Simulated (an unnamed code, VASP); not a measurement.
**BaZrS3: VASP beside the unnamed code**

```
CELL_PARAMETERS angstrom
7.07424 0.00000 0.00000
0.00000 9.90869 0.00000
0.00000 0.00000 6.92303
ATOMIC_POSITIONS crystal
Ba 0.05436 0.25000 0.01230
Ba 0.44564 0.75000 0.51230
Ba 0.55436 0.25000 0.48770
Ba 0.94564 0.75000 0.98770
Zr 0.00000 0.00000 0.50000
Zr 0.50000 0.00000 0.00000
Zr 0.50000 0.50000 0.00000
Zr 0.00000 0.50000 0.50000
S 0.99436 0.25000 0.56552
S 0.50564 0.75000 0.06552
S 0.49436 0.25000 0.93448
S 0.00564 0.75000 0.43448
S 0.20797 0.96556 0.79253
S 0.29203 0.03444 0.29253
S 0.70797 0.53444 0.70747
S 0.79203 0.46556 0.20747
S 0.79203 0.03444 0.20747
S 0.70797 0.96556 0.70747
S 0.29203 0.46556 0.29253
S 0.20797 0.53444 0.79253
```

Alike in both runs: functional PBEsol; k mesh 4 × 4 × 4; occupations gaussian, width 0.02 eV; no spin polarisation.

The unnamed code relaxed the structure, and its values are those at the end. VASP's run is a single point on that final structure, the one shown.

|  | VASP | unnamed code |
| --- | --- | --- |
| version | VASP 6.6.1 | unnamed code |
| potentials or method | VASP PAW PBE potentials, release 64 (Ba_sv, Zr_sv, S) | scalar-relativistic, plane waves, PAW |
| plane-wave cutoff (eV) | 500 | 420 |
| valence electrons in the cell | 160 | 160 |

```csv
,VASP,unnamed code,unnamed code less VASP
gap on the k mesh at the Fermi level (eV),0.92,0.92,-0.001
least direct gap on the mesh (eV),0.92,0.92,-0.001
pressure (GPa),0.5,0.0,-0.48
rms of the force components (eV/Å),0.017,0.001,-0.0162
```

VASP's potentials were made for PBE, not for PBEsol.

Spin-orbit coupling is off throughout.

Run times:

|  | VASP | unnamed code |
| --- | --- | --- |
| wall time | not given | 160 s |
| run on | 4 cores (one MPI rank each) | 8 threads |
| processor | virtual AMD Turin | Intel Xeon at 2.5 GHz (Skylake/Cascade Lake) |
| launch command | `mpirun -np 4 vasp_std > vasp.out` | `dft run input.yaml --threads 8 --pin off --max-ram 22528MiB --backend cpu --events-out ev --progress --plain --runs-dir out` |

Each time is that of a single run on a shared host, so it is rough. The unnamed code's time covers its whole relaxation, of 6 steps. The unnamed code was a development build. These times show the scale of the cost.
